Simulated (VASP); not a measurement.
# HfAl3N4: single point with PBE

HfAl3N4:

```
CELL_PARAMETERS angstrom
-2.15095 2.15095 4.16078
2.15095 -2.15095 4.16078
2.15095 2.15095 -4.16078
ATOMIC_POSITIONS crystal
Hf 0.50000 0.50000 0.00000
Al 0.00000 0.00000 0.00000
Al 0.75000 0.25000 0.50000
Al 0.25000 0.75000 0.50000
N 0.76608 0.76608 0.00000
N 0.23392 0.23392 0.00000
N 0.50000 0.00000 0.50000
N 0.00000 0.50000 0.50000
```

```json
{"Program": "VASP 6.6.1", "Task": "single point", "Functional": "PBE", "Potentials or basis": "VASP PAW PBE potentials, release 64 (Hf_pv, Al, N)", "Cutoff": "520 eV", "k mesh": "6 × 6 × 6", "Occupations": "gaussian, width 0.1 eV", "Spin": "no spin polarisation", "Dipole correction": "no", "Further INCAR settings": "ALGO = Normal; EDIFF = 1e-06; NBANDS = 30"}
```

```
Pressure               : -0.9 GPa
Largest force          : 0.075 eV/Å
Band gap on the k mesh : zero (an odd number of electrons rules out a gap without spin polarisation)
```

Forces on the atoms (eV/Å):
```
Hf   0.000  0.000  0.000
Al   0.000  0.000  0.000
Al   0.000  0.000  0.000
Al   0.000  0.000  0.000
N    0.000  0.000 -0.075
N    0.000  0.000  0.075
N    0.000  0.000  0.000
N    0.000  0.000  0.000
```

Stress tensor (GPa, compression positive):
```
-0.85  0.00  0.00
 0.00 -0.85  0.00
 0.00  0.00 -0.93
```

Levels at points of the mesh, in eV from the Fermi level:
| k point | band 15 | band 16 | band 17 | band 18 | band 19 | band 20 | band 21 | band 22 | band 23 | band 24 |
| --- | --- | --- | --- | --- | --- | --- | --- | --- | --- | --- |
| (0.00, 0.00, 0.00) | -4.95 | -4.95 | -3.76 | -3.26 | -3.26 | -1.49 | -0.24 | 1.15 | 1.15 | 1.61 |
| (0.50, 0.00, 0.00) | -5.91 | -5.04 | -4.96 | -4.28 | -4.23 | 0.34 | 2.04 | 2.25 | 2.73 | 3.66 |
| (0.50, 0.50, 0.00) | -5.61 | -4.69 | -4.52 | -4.51 | -4.46 | 1.69 | 2.44 | 2.64 | 2.86 | 3.13 |
| (0.50, 0.50, 0.50) | -5.32 | -5.28 | -5.28 | -3.74 | -3.74 | -1.26 | -1.26 | -0.93 | -0.33 | 1.53 |

Run time: 50 s on 1 thread of AMD EPYC 9R45 96-Core Processor (Zen 5) (shared host), peak memory 0.24 GiB.

Caveat: spin-orbit coupling is left out, which moves the levels of the heavy elements; an odd number of electrons without spin polarisation forces a metal; a magnetic or distorted state may lie lower.
